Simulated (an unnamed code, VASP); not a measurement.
# One calculation of Tm, two programs

```
Tm
1.0
     3.60421    0.00000    0.00000
    -1.80211    3.12134    0.00000
     0.00000    0.00000    5.84379
Tm
2
Direct
  0.33333 0.66667 0.75000
  0.66667 0.33333 0.25000
```

Alike in both runs: task single point; functional r2SCAN; k mesh 14 × 14 × 8; occupations gaussian, width 0.05 eV; no spin polarisation.

|  | VASP | unnamed code |
| --- | --- | --- |
| version | VASP 6.6.1 | unnamed code |
| potentials or method | VASP PAW PBE potentials, release 64 (Tm) | scalar-relativistic, plane waves, PAW |
| plane-wave cutoff (eV) | 800 | 500 |
| valence electrons in the cell | 46 | 46 |

The unnamed code gave:

```
gap on the k mesh at the Fermi level (eV)                     : none
pressure (GPa)                                                : 0.7
traceless stress, the component that is largest in VASP (GPa) : 0.63
rms of the force components (eV/Å)                            : 0.011
```

Which values does VASP return?

gap on the k mesh at the Fermi level (eV): none; pressure (GPa): 0.4; traceless stress, the component that is largest in VASP (GPa): 0.55; rms of the force components (eV/Å): 0.000.

VASP's potentials were made for PBE, not for r2SCAN. Atom by atom the forces differ by 0.011 eV/Å (rms over components). A gap of «none» marks a metal or a gap that the smearing closes. The functional is the same, so the differences come from potentials, cutoffs and numerics. The unnamed code's warnings: look outside group.

Spin-orbit coupling is off throughout.
